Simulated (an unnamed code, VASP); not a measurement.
# One calculation of Li2Sn, two programs

File INCAR:

```
SYSTEM = Li2Sn
ALGO = Fast
EDIFF = 1E-6
EDIFFG = -0.04
ENCUT = 600
GGA = PE
IBRION = 2
ISIF = 3
ISMEAR = 0
LASPH = .True.
LCHARG = .False.
LREAL = .False.
LWAVE = .False.
NELM = 100
NSW = 90
PREC = Accurate
SIGMA = 0.1
```

The input KPOINTS:

```
k-points
0
Gamma
  6 6 4
  0 0 0
```

POSCAR

```
Li2Sn
1.0
    3.6863449311      0.0000000000      0.0000000000
   -1.8431724655      3.1924683574      0.0000000000
    0.0000000000      0.0000000000      3.9802727661
Li Sn
2 1
Direct
    0.3333333333      0.6666666667      0.5000000000
    0.6666666667      0.3333333333      0.5000000000
    0.0000000000      0.0000000000      0.0000000000
```

Input for the unnamed code:

```yaml
crystal:
  lattice:
    - [3.6863449311, 0.0, 0.0]
    - [-1.8431724655, 3.1924683574, 0.0]
    - [0.0, 0.0, 3.9802727661]
  atoms:
    - { symbol: Li, position: [0.3333333333, 0.6666666667, 0.5] }
    - { symbol: Li, position: [0.6666666667, 0.3333333333, 0.5] }
    - { symbol: Sn, position: [0.0, 0.0, 0.0] }
basis:
  ecutwfc: 420
kpoints:
  mp_grid: { grid: [6, 6, 4] }
hamiltonian:
  xc: pbe
scf:
  occupations: { method: gaussian, width: 0.1 }
  lower_state_search: "off"
output:
  forces: true
  stress: true
  eigenvalues: true
relax:
  adjacent_minimum: "off"
  f_tol: 0.04
  max_steps: 70
  cell: { stress_tol: 0.4 }
```

Alike in both runs: task relaxation of cell and atoms; functional PBE; k mesh 6 × 6 × 4; occupations gaussian, width 0.1 eV; no spin polarisation.

```csv
,VASP,unnamed code
version,VASP 6.6.1,unnamed code
potentials or method,"VASP PAW PBE potentials, release 64 (Li_sv, Sn_d), cutoff 600 eV","scalar-relativistic, plane waves, PAW"
valence electrons in the cell,20,20
```

```csv
,VASP,unnamed code,unnamed code less VASP
"gap on the k mesh at the Fermi level, each at its own relaxed structure (eV)",none,none,-
relaxed volume (Å³/atom),17.97,18.72,+0.747
relaxed cell length with the largest relative difference (Å),4.658,4.750,+0.0914
```

A gap of «none» marks a metal or a gap that the smearing closes.

The k mesh is coarse, so the values compare programs but aren't converged. Noted on VASP's run: the cutoff is short for stress, so the pressure is rough; the volume moved by over 15 %.

Time and hardware:

|  | unnamed code | VASP |
| --- | --- | --- |
| wall time | 36 s | not given |
| run on | 1 thread | 1 core |
| processor | Arm Neoverse N1 | AMD EPYC 9R45 (Zen 5) |
| launch command | `dft run input.yaml --threads 1 --pin off --max-ram 2560MiB --backend cpu --events-out ev --progress --plain --runs-dir out` | `mpirun -np 1 vasp_std > vasp.out` |

Each run was timed once on a shared host, so it is rough. The unnamed code's time covers its whole relaxation, of 17 steps. The unnamed code was a development build. These times show the scale of the cost.
